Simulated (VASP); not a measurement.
# Al2GaN3 (P3m1) in VASP: a series of runs

Al2GaN3 is run at these levels: PBE; tasks: single point, relaxation of cell and atoms.

Everything below comes from runs of VASP 6.6.1. Logs are shortened: lines on timing, memory, paths and dates and some standing lists are left out, and cuts for length are marked.

### 1 The cell of the first run

It takes space group P3m1 (No. 156, trigonal). Conventional cell: a = 3.148 Å, b = 3.148 Å, c = 7.710 Å, α = 90.00°, β = 90.00°, γ = 120.00°. Within 2.5 Å of Al (site symmetry 3m) lie 4 N at 1.91 to 1.92 Å. Within 2.5 Å of Al (site symmetry 3m) lie 4 N at 1.90 to 1.92 Å. Ga (site symmetry 3m) has 4 N at 1.95 to 1.98 Å within 2.6 Å. Within 2.5 Å of N (site symmetry 3m) lie 3 Al at 1.92 Å and 1 Ga at 1.98 Å. N (site symmetry 3m) has 1 Al at 1.90 Å and 3 Ga at 1.95 Å within 2.5 Å. Within 2.5 Å of N (site symmetry 3m) lie 4 Al at 1.91 to 1.92 Å.

### 2 Single point, PBE

Input file INCAR:

```
SYSTEM = Al2GaN3
PREC = Accurate
ENCUT = 520
EDIFF = 1E-6
ISMEAR = 0
SIGMA = 0.1
LREAL = .False.
LASPH = .True.
NELM = 80
ALGO = Normal
ISIF = 2
LWAVE = .False.
LCHARG = .False.
GGA = PE
NBANDS = 26
```

Input file KPOINTS:

```
regular mesh
0
Gamma
  6 6 2
  0 0 0
```

Input file POSCAR:

```
Al2GaN3
1.0
    3.1478123476      0.0000000000      0.0000000000
   -1.5739061738      2.7260854593      0.0000000000
    0.0000000000      0.0000000000      7.7096011885
Al Ga N
2 1 3
Direct
    0.0000000000      0.0000000000     -0.0024155395
    0.3333333333      0.6666666667      0.6695910813
    0.6666666667      0.3333333333      0.3329170660
    0.6666666667      0.3333333333      0.0764188762
    0.3333333333      0.6666666667      0.4235279912
    0.0000000000      0.0000000000      0.7499605248
```

Potentials or basis: VASP PAW PBE potentials, release 64 (Al, Ga_d, N).

Command:

```sh
cat potpaw_PBE.64/Al/POTCAR potpaw_PBE.64/Ga_d/POTCAR potpaw_PBE.64/N/POTCAR > POTCAR
mpirun -np 1 vasp_std > vasp.out
```

OUTCAR:

```text
SYSTEM = Al2GaN3
   PREC = Accurate
   ENCUT = 520
   EDIFF = 1E-6
   ISMEAR = 0
   LREAL = .False.
   LASPH = .True.
   NELM = 80
   ISIF = 2
   GGA = PE

 ion  position               nearest neighbor table
   1  0.000  0.000  0.998-   6 1.91   4 1.92   4 1.92   4 1.92   2 3.11   2 3.11   2 3.11
   2  0.333  0.667  0.670-   5 1.90   6 1.92   6 1.92   6 1.92   1 3.11   1 3.11   1 3.11
   3  0.667  0.333  0.333-   5 1.95   5 1.95   5 1.95   4 1.98
   4  0.667  0.333  0.076-   1 1.92   1 1.92   1 1.92   3 1.98
   5  0.333  0.667  0.424-   2 1.90   3 1.95   3 1.95   3 1.95
   6  0.000  0.000  0.750-   1 1.91   2 1.92   2 1.92   2 1.92

  LATTYP: Found a hexagonal cell.
 ALAT       =     3.1478123476
 C/A-ratio  =     2.4491933880

  Lattice vectors:

 A1 = (   3.1478123476,   0.0000000000,   0.0000000000)
 A2 = (  -1.5739061738,   2.7260854593,   0.0000000000)
 A3 = (   0.0000000000,   0.0000000000,   7.7096011885)

Analysis of symmetry for initial positions (statically):
=====================================================================
 Subroutine PRICEL returns:
 Original cell was already a primitive cell.

 Routine SETGRP: Setting up the symmetry group for a
 hexagonal supercell.

 Subroutine GETGRP returns: Found  6 space group operations
 (whereof  6 operations were pure point group operations)
 out of a pool of 24 trial point group operations.

The static configuration has the point symmetry C_3v.

Analysis of symmetry for dynamics (positions and initial velocities):
=====================================================================
 Subroutine PRICEL returns:
 Original cell was already a primitive cell.

 Routine SETGRP: Setting up the symmetry group for a
 hexagonal supercell.

 Subroutine GETGRP returns: Found  6 space group operations
 (whereof  6 operations were pure point group operations)
 out of a pool of 24 trial point group operations.

The dynamic configuration has the point symmetry C_3v.

 Subroutine INISYM returns: Found  6 space group operations
 (whereof  6 operations are pure point group operations),
 and found     1 'primitive' translations

----------------------------------------------------------------------------------------

[... 87 lines left out ...]
   ENCUT  =  520.0 eV  38.22 Ry    6.18 a.u.   5.85  5.85 14.33*2*pi/ulx,y,z
   NELM   =     80;   NELMIN=  2; NELMDL= -5     # of ELM steps
   EDIFF  = 0.1E-05   stopping-criterion for ELM
   LREAL  =      F    real-space projection
   EDIFFG = 0.1E-04   stopping-criterion for IOM
   NSW    =      0    number of steps for IOM
   IBRION =     -1    ionic relax: 0-MD 1-quasi-New 2-CG
   NFREE  =      0    steps in history (QN), initial steepest desc. (CG)
   ISIF   =      2    stress and relaxation
   ISYM   =      2    0-nonsym 1-usesym 2-fastsym
   POTIM  = 0.5000    time-step for ionic-motion
   TEBEG  =    0.0;   TEEND  =   0.0 temperature during run
   PSTRESS=    0.0 pullay stress
   NELECT =      34.0000    total number of electrons
   NUPDOWN=      -1.0000    fix difference up-down
   EMIN   =  10.00;   EMAX   =-10.00  energy-range for DOS
   EFERMI =   0.00;   METHOD = LEGACY
   ISMEAR =     0;   SIGMA  =   0.10  broadening in eV -4-tet -1-fermi 0-gaus
   EFERMI_NEDOS =   21; number of points for ismear=-14 and -15
   IALGO  =     38    algorithm
   IMIX   =      4    mixing-type and parameters
     AMIX     =   0.40;   BMIX     =  1.00
     AMIX_MAG =   1.60;   BMIX_MAG =  1.00
  volume/ion in A,a.u.               =      11.03        74.41
  Fermi-wavevector in a.u.,A,eV,Ry     =   1.311317  2.478030 23.395933  1.719553
  Thomas-Fermi vector in A             =   2.441787
   LORBIT       =      0    0 simple, 1 ext, 2 COOP (PROOUT), +10 PAW based schemes
   GGA     = PE    functional components
   LHFCALC =     F    Hartree Fock is set to
   AEXX    =    0.0000 exact exchange contribution
   IVDW    =     0    specifies the selected vdW correction
   LEPSILON=     F    determine dielectric tensor
   LRPA    =     F    only Hartree local field effects (RPA)
 non-spin polarized calculation
 Gauss-broadening in eV      SIGMA  =   0.10
  energy-cutoff  :      520.00
  volume of cell :       66.16
 maximum number of plane-waves:      1811
 NGX is ok and might be reduce to    24
   NGX = 11   NGY = 11   NGZ = 29

 number of electron      34.0000016 magnetization

 Free energy of the ion-electron system (eV)
  ---------------------------------------------------
  ext. energy  EPLUGINS =         0.00000000
  ---------------------------------------------------
  free energy    TOTEN  =       -41.80602263 eV

  energy without entropy =      -41.80602263  energy(sigma->0) =      -41.80602263

 E-fermi :   6.1592     XC(G=0): -11.0815

 val. band max:        5.7285982852   @ k =   0.0000   0.0000   0.0000
 cond. band min:       8.5513645860   @ k =   0.0000   0.0000   0.0000
 fundamental gap:      2.8227663008
 Fermi energy:         6.1592064422

 k-point     1 :       0.0000    0.0000    0.0000
  band No.  band energies     occupation
      1      -9.6888      2.00000
      2      -8.8728      2.00000
      3      -8.2241      2.00000
      4      -7.3929      2.00000
      5      -7.3929      2.00000
      6      -7.1312      2.00000
[... 395 lines left out ...]
     25      16.7580      0.00000
     26      17.2209      0.00000

------------------------ aborting loop because EDIFF is reached ----------------------------------------

  FORCE on cell =-STRESS in cart. coord.  units (eV):
  Direction    XX          YY          ZZ          XY          YZ          ZX
  --------------------------------------------------------------------------------------
  -------------------------------------------------------------------------------------
  Total       -0.0790946     -0.0790946     -0.0448957     -0.0000000      0.0000000      0.0000000
  in kB       -1.9154783     -1.9154783     -1.0872638     -0.0000000      0.0000000      0.0000000
  external PRESSURE =      -1.6394068 kB  Pullay stress =       0.0000000 kB

 VOLUME and BASIS-vectors are now :
 -----------------------------------------------------------------------------
  energy-cutoff  :      520.00
  volume of cell :       66.16
      direct lattice vectors                 reciprocal lattice vectors
     3.147812348  0.000000000  0.000000000     0.317680945  0.183413179  0.000000000
    -1.573906174  2.726085459  0.000000000     0.000000000  0.366826358  0.000000000
     0.000000000  0.000000000  7.709601188     0.000000000  0.000000000  0.129708395

 POSITION                                       TOTAL-FORCE (eV/Angst)
 -----------------------------------------------------------------------------------
      0.00000      0.00000      7.69098         0.000000     -0.000000     -0.004821
     -0.00000      1.81739      5.16228        -0.000000      0.000000     -0.003027
      1.57391      0.90870      2.56666        -0.000000     -0.000000      0.012422
      1.57391      0.90870      0.58916        -0.000000      0.000000     -0.017131
     -0.00000      1.81739      3.26523         0.000000      0.000000      0.013739
      0.00000      0.00000      5.78190        -0.000000      0.000000     -0.001181
 -----------------------------------------------------------------------------------
    total drift:                               -0.000000      0.000001      0.000104

  FREE ENERGIE OF THE ION-ELECTRON SYSTEM (eV)
  ---------------------------------------------------
  free  energy   TOTEN  =       -41.8060226310 eV

  energy  without entropy=      -41.8060226310  energy(sigma->0) =      -41.80602263
```

Run time: 37 s. Hardware: 1 thread of AMD EPYC 7R13, shared host; peak memory 0.15 GiB.

Results:

| Item | Value |
| --- | --- |
| Free energy | -41.8060 eV |
| Pressure | -0.2 GPa |
| Largest force | 0.017 eV/Å |
| Band gap on the k mesh | 2.82 eV, direct |

Forces in eV/Å, atoms in the order of the input:
```
Al   0.000  0.000 -0.005
Al   0.000  0.000 -0.003
Ga   0.000  0.000  0.012
N    0.000  0.000 -0.017
N    0.000  0.000  0.014
N    0.000  0.000 -0.001
```

Stress tensor (GPa, compression positive):
```
-0.19  0.00  0.00
 0.00 -0.19  0.00
 0.00  0.00 -0.11
```

A k mesh can miss the band edges.

### 3 Single point, PBE

This run uses another cell than the first one, of 13.44 Å³/atom, 1.219 times its volume.

Input file INCAR:

```
SYSTEM = Al2GaN3
  ALGO = Normal
  EDIFF = 1E-7
  ENCUT = 520
  GGA = PE
  ISIF = 2
  ISMEAR = 0
  LASPH = .TRUE.
  LCHARG = .FALSE.
  LREAL = .FALSE.
  LWAVE = .FALSE.
  NBANDS = 26
  NELM = 80
  PREC = Accurate
  SIGMA = 0.1
```

Input file KPOINTS:

```
k-points
0
G
  6 6 2
  0 0 0
```

Input file POSCAR:

```
Al2GaN3
1.0
    3.3624368600      0.0000000000      0.0000000000
   -1.6812184300      2.9119557400      0.0000000000
    0.0000000000      0.0000000000      8.2362545900
Al Ga N
2 1 3
Direct
    0.0000000000      0.0000000000      0.0000000000
    0.3333333300      0.6666666700      0.6666666700
    0.6666666700      0.3333333300      0.3333333300
    0.6666666700      0.3333333300      0.0833333300
    0.3333333300      0.6666666700      0.4166666700
    0.0000000000      0.0000000000      0.7500000000
```

Potentials or basis: VASP PAW PBE potentials, release 64 (Al, Ga_d, N).

Command:

```sh
cat potpaw_PBE.64/Al/POTCAR potpaw_PBE.64/Ga_d/POTCAR potpaw_PBE.64/N/POTCAR > POTCAR
mpirun -np 1 vasp_std > vasp.out
```

Wall time 59 s (1 thread of AMD EPYC 7R13, shared host); peak memory 0.19 GiB.

The run converged. Its results:

- Free energy: -40.4476 eV
- Pressure: -24.4 GPa
- Largest force: 0.775 eV/Å
- Band gap on the k mesh: 1.50 eV, direct

Forces in eV/Å, atoms in the order of the input:
```
Al   0.000  0.000  0.079
Al   0.000  0.000  0.020
Ga   0.000  0.000 -0.077
N    0.000  0.000 -0.761
N    0.000  0.000  0.775
N    0.000  0.000 -0.037
```

Stress tensor (GPa, compression positive):
```
-24.39   0.00   0.00
  0.00 -24.39   0.00
  0.00   0.00 -24.49
```

Levels at points of the mesh, in eV from the valence-band top:
```tsv
k point	band 13	band 14	band 15	band 16	band 17	band 18	band 19	band 20	band 21	band 22
(0.00, 0.00, 0.00)	-0.51	-0.51	-0.09	0.00	0.00	1.50	4.08	4.66	7.90	8.33
(0.50, 0.00, 0.00)	-1.83	-1.77	-1.54	-1.07	-0.90	3.09	5.09	5.64	6.39	7.15
(0.00, 0.00, 0.50)	-0.69	-0.41	-0.41	-0.05	-0.05	2.81	3.35	4.67	7.98	8.85
(0.50, 0.00, 0.50)	-2.35	-1.62	-1.52	-0.65	-0.64	4.00	4.27	4.48	6.92	7.48
```

Expect the measured gap to be larger: semilocal functionals such as PBE lack the derivative discontinuity.

### 4 Relaxation of cell and atoms, PBE

This run uses another cell than the first one, of 13.44 Å³/atom, 1.219 times its volume.

Input file INCAR:

```
ALGO = Normal
EDIFF = 1E-6
EDIFFG = -0.04
ENCUT = 600
GGA = PE
IBRION = 2
ISIF = 3
ISMEAR = 0
LASPH = True
LCHARG = False
LREAL = False
LWAVE = False
NELM = 80
NSW = 90
PREC = Accurate
SIGMA = 0.1
```

Input file KPOINTS:

```
k-points
0
Gamma
  6 6 2
```

POSCAR is that of step 3.

Command:

```sh
cat potpaw_PBE.64/Al/POTCAR potpaw_PBE.64/Ga_d/POTCAR potpaw_PBE.64/N/POTCAR > POTCAR
mpirun -np 1 vasp_std > vasp.out
```

Run time: 5.5 min. Hardware: 1 thread of AMD EPYC 7R13, shared host; peak memory 0.22 GiB.

The run converged. Its results:

```
Free energy                            : -41.8310 eV
Relaxed volume                         : 11.01 Å³/atom
Relaxed cell                           : a = 3.146 Å, b = 3.146 Å, c = 7.707 Å, α = 90.00°, β = 90.00°, γ = 120.00°
Space group after relaxing (to 0.05 Å) : P3m1 (No. 156)
Energy gained by relaxing              : 229.8 meV/atom
Ionic steps                            : 8
Pressure after relaxing                : 0.0 GPa
Largest force after relaxing           : 0.015 eV/Å
Band gap on the k mesh                 : 2.83 eV, direct
```

Forces in eV/Å, atoms in the order of the input:
```
Al   0.000  0.000 -0.006
Al   0.000  0.000  0.001
Ga   0.000  0.000 -0.010
N    0.000  0.000 -0.003
N    0.000  0.000  0.003
N    0.000  0.000  0.015
```

The path:
| step | energy change (eV) | largest force (eV/Å) | pressure (GPa) | volume (Å³) |
| --- | --- | --- | --- | --- |
| 1 | 0.0000 | 0.7749 | -24.56 | 80.64 |
| 2 | -0.8102 | 0.5703 | 27.31 | 58.91 |
| 3 | -1.3555 | 0.5537 | -0.13 | 66.12 |
| 4 | -1.3554 | 0.5452 | 0.78 | 65.85 |
| 5 | -1.3759 | 0.2337 | 0.57 | 65.87 |
| 6 | -1.3770 | 0.2304 | 0.56 | 65.87 |
| 7 | -1.3778 | 0.1681 | -0.58 | 66.24 |
| 8 | -1.3788 | 0.0145 | -0.02 | 66.08 |

Final structure:
```cif
data_structure
_symmetry_space_group_name_H-M 'P 1'
_symmetry_Int_Tables_number 1
_cell_length_a 3.1463
_cell_length_b 3.1463
_cell_length_c 7.7075
_cell_angle_alpha 90.000
_cell_angle_beta 90.000
_cell_angle_gamma 120.000
_cell_volume 66.08
loop_
_atom_site_label
_atom_site_type_symbol
_atom_site_fract_x
_atom_site_fract_y
_atom_site_fract_z
_atom_site_occupancy
Al1 Al 0.00000 0.00000 0.99754 1
Al2 Al 0.33333 0.66667 0.66959 1
Ga1 Ga 0.66667 0.33333 0.33305 1
N1 N 0.66667 0.33333 0.07636 1
N2 N 0.33333 0.66667 0.42362 1
N3 N 0.00000 0.00000 0.74984 1
```

Levels at points of the mesh, in eV from the valence-band top:
```csv
k point,band 14,band 15,band 16,band 17,band 18,band 19,band 20,band 21
"(0.00, 0.00, 0.00)",-0.75,-0.24,0.00,0.00,2.83,5.50,6.09,9.03
"(0.50, 0.00, 0.00)",-2.10,-1.91,-1.36,-1.18,3.09,6.26,6.59,7.01
"(0.00, 0.00, 0.50)",-0.68,-0.68,-0.03,-0.03,4.04,4.64,6.17,8.93
"(0.50, 0.00, 0.50)",-2.04,-1.93,-0.89,-0.85,4.19,4.59,5.74,8.15
```

Caveat: the volume moved by over 15 % at a fixed basis, so the end points are rough.

### 5 Single point, PBE

Input file INCAR:

```
SYSTEM = Al2GaN3
  PREC = Accurate
  ENCUT = 520
  EDIFF = 1E-7
  ISMEAR = 0
  SIGMA = 0.02
  LREAL = .FALSE.
  LASPH = .TRUE.
  NELM = 60
  ALGO = Normal
  ISIF = 2
  LWAVE = .FALSE.
  LCHARG = .FALSE.
  GGA = PE
  NBANDS = 26
```

Input file KPOINTS:

```
regular mesh
0
G
  12 12 4
  0 0 0
```

Input file POSCAR:

```
Al2GaN3
1.0
    3.1476172037      0.0000000000      0.0000000000
   -1.5738086018      2.7259164598      0.0000000000
    0.0000000000      0.0000000000      7.7114396202
Al Ga N
2 1 3
Direct
    0.0000000000      0.0000000000      0.9975501469
    0.3333333333      0.6666666667      0.6695648048
    0.6666666667      0.3333333333      0.3329247695
    0.6666666667      0.3333333333      0.0764590303
    0.3333333333      0.6666666667      0.4235415637
    0.0000000000      0.0000000000      0.7499596849
```

Command:

```sh
cat potpaw_PBE.64/Al/POTCAR potpaw_PBE.64/Ga_d/POTCAR potpaw_PBE.64/N/POTCAR > POTCAR
mpirun -np 1 vasp_std > vasp.out
```

Wall time 3.7 min (1 thread of AMD EPYC 7R13, shared host); peak memory 0.22 GiB.

It converged, with:

| Quantity | Value |
| --- | --- |
| Free energy | -41.8110 eV |
| Pressure | -0.2 GPa |
| Largest force | 0.020 eV/Å |
| Band gap on the k mesh | 2.82 eV, direct |

Forces on the atoms (eV/Å):
```
Al   0.000  0.000  0.000
Al   0.000  0.000  0.000
Ga   0.000  0.000  0.008
N    0.000  0.000 -0.020
N    0.000  0.000  0.012
N    0.000  0.000  0.000
```

Levels at points of the mesh, in eV from the valence-band top:
```tsv
k point	band 15	band 16	band 17	band 18	band 19	band 20
(0.00, 0.00, 0.00)	-0.24	0.00	0.00	2.82	5.48	6.08
(0.50, 0.00, 0.00)	-1.91	-1.36	-1.18	3.09	6.25	6.58
(0.00, 0.00, 0.50)	-0.68	-0.03	-0.03	4.03	4.63	6.16
(0.50, 0.00, 0.50)	-1.92	-0.89	-0.85	4.19	4.59	5.73
```

A k mesh can miss the band edges. A hybrid or GW would open this gap; PBE tends to underestimate it.

### 6 Relaxation of cell and atoms, PBE

Input file INCAR:

```
ALGO = Normal ; EDIFF = 1E-6
EDIFFG = -0.01 ; ENCUT = 600
GGA = PE ; IBRION = 2
ISIF = 3 ; ISMEAR = 0
LASPH = T ; LCHARG = F
LREAL = F ; LWAVE = F
NELM = 100 ; NSW = 100
PREC = Accurate ; SIGMA = 0.02
```

Input file KPOINTS:

```
k-points
0
Gamma
  12 12 4
```

Input file POSCAR:

```
Al2GaN3
1.0
    3.1478123476      0.0000000000      0.0000000000
   -1.5739061738      2.7260854593      0.0000000000
    0.0000000000      0.0000000000      7.7096011885
Al Ga N
2 1 3
Direct
    0.0000000000      0.0000000000      0.9975844605
    0.3333333333      0.6666666667      0.6695910813
    0.6666666667      0.3333333333      0.3329170660
    0.6666666667      0.3333333333      0.0764188762
    0.3333333333      0.6666666667      0.4235279912
    0.0000000000      0.0000000000      0.7499605248
```

Potentials or basis: VASP PAW PBE potentials, release 64 (Al, Ga_d, N).

Command:

```sh
cat potpaw_PBE.64/Al/POTCAR potpaw_PBE.64/Ga_d/POTCAR potpaw_PBE.64/N/POTCAR > POTCAR
mpirun -np 1 vasp_std > vasp.out
```

Wall time 6.1 min (1 thread of AMD EPYC 7R13, shared host); peak memory 0.27 GiB.

It converged, with:

| Item | Value |
| --- | --- |
| Free energy | -41.8156 eV |
| Relaxed volume | 11.01 Å³/atom |
| Relaxed cell | a = 3.146 Å, b = 3.146 Å, c = 7.707 Å, α = 90.00°, β = 90.00°, γ = 120.00° |
| Space group after relaxing (to 0.05 Å) | P3m1 (No. 156) |
| Energy gained by relaxing | 0.0 meV/atom |
| Ionic steps | 3 |
| Pressure after relaxing | 0.0 GPa |
| Largest force after relaxing | 0.008 eV/Å |
| Band gap on the k mesh | 2.84 eV, direct |

Forces in eV/Å, atoms in the order of the input:
```
Al   0.000  0.000 -0.006
Al   0.000  0.000  0.003
Ga   0.000  0.000  0.000
N    0.000  0.000 -0.003
N    0.000  0.000  0.008
N    0.000  0.000 -0.002
```

Final structure:
```xyz
6
Lattice="3.1461 0.0000 0.0000 -1.5730 2.7246 0.0000 0.0000 0.0000 7.7071" Properties=species:S:1:pos:R:3 pbc="T T T"
Al    0.0000    0.0000    7.6884
Al    0.0000    1.8164    5.1606
Ga    1.5730    0.9082    2.5662
N     1.5730    0.9082    0.5885
N     0.0000    1.8164    3.2645
N     0.0000    0.0000    5.7800
```

Levels at points of the mesh, in eV from the valence-band top:
| k point | band 13 | band 14 | band 15 | band 16 | band 17 | band 18 | band 19 | band 20 | band 21 |
| --- | --- | --- | --- | --- | --- | --- | --- | --- | --- |
| (0.00, 0.00, 0.00) | -0.75 | -0.75 | -0.24 | 0.00 | 0.00 | 2.84 | 5.50 | 6.09 | 9.03 |
| (0.50, 0.00, 0.00) | -2.29 | -2.10 | -1.91 | -1.36 | -1.18 | 3.09 | 6.26 | 6.59 | 7.01 |
| (0.00, 0.00, 0.50) | -0.99 | -0.68 | -0.68 | -0.03 | -0.03 | 4.04 | 4.65 | 6.17 | 8.93 |
| (0.50, 0.00, 0.50) | -2.90 | -2.04 | -1.92 | -0.89 | -0.85 | 4.19 | 4.59 | 5.74 | 8.16 |

A k mesh can miss the band edges. As with any semilocal functional, this PBE gap is likely too small.

### 7 Summary

```tsv
task	cell	k mesh	cutoff (eV)	smearing	gap on the mesh (eV)	pressure (GPa)	relaxed volume (Å³/atom)	largest force (eV/Å)
single point	a = 3.148, b = 3.148, c = 7.710 Å, angles 90.0, 90.0, 120.0°, 6 atoms	6 × 6 × 2	520	gaussian 0.1 eV	2.82	-0.2	-	0.02
single point	a = 3.362, b = 3.362, c = 8.236 Å, angles 90.0, 90.0, 120.0°, 6 atoms	6 × 6 × 2	520	gaussian 0.1 eV	1.50	-24.4	-	0.78
relaxation of cell and atoms	relaxed from a = 3.362, b = 3.362, c = 8.236 Å, angles 90.0, 90.0, 120.0°, 6 atoms	6 × 6 × 2	600	gaussian 0.1 eV	2.83	0.0	11.01	0.01
single point	a = 3.148, b = 3.148, c = 7.711 Å, angles 90.0, 90.0, 120.0°, 6 atoms	12 × 12 × 4	520	gaussian 0.02 eV	2.82	-0.2	-	0.02
relaxation of cell and atoms	relaxed from a = 3.148, b = 3.148, c = 7.710 Å, angles 90.0, 90.0, 120.0°, 6 atoms	12 × 12 × 4	600	gaussian 0.02 eV	2.84	0.0	11.01	0.01
```

Alike in all rows: level PBE; potentials or basis VASP PAW PBE potentials, release 64 (Al, Ga_d, N); no spin polarisation.

Caveats: the volume moved by over 15 % at a fixed basis, so the end points are rough (some runs).

Absolute energies hang on the potentials; compare differences alone.
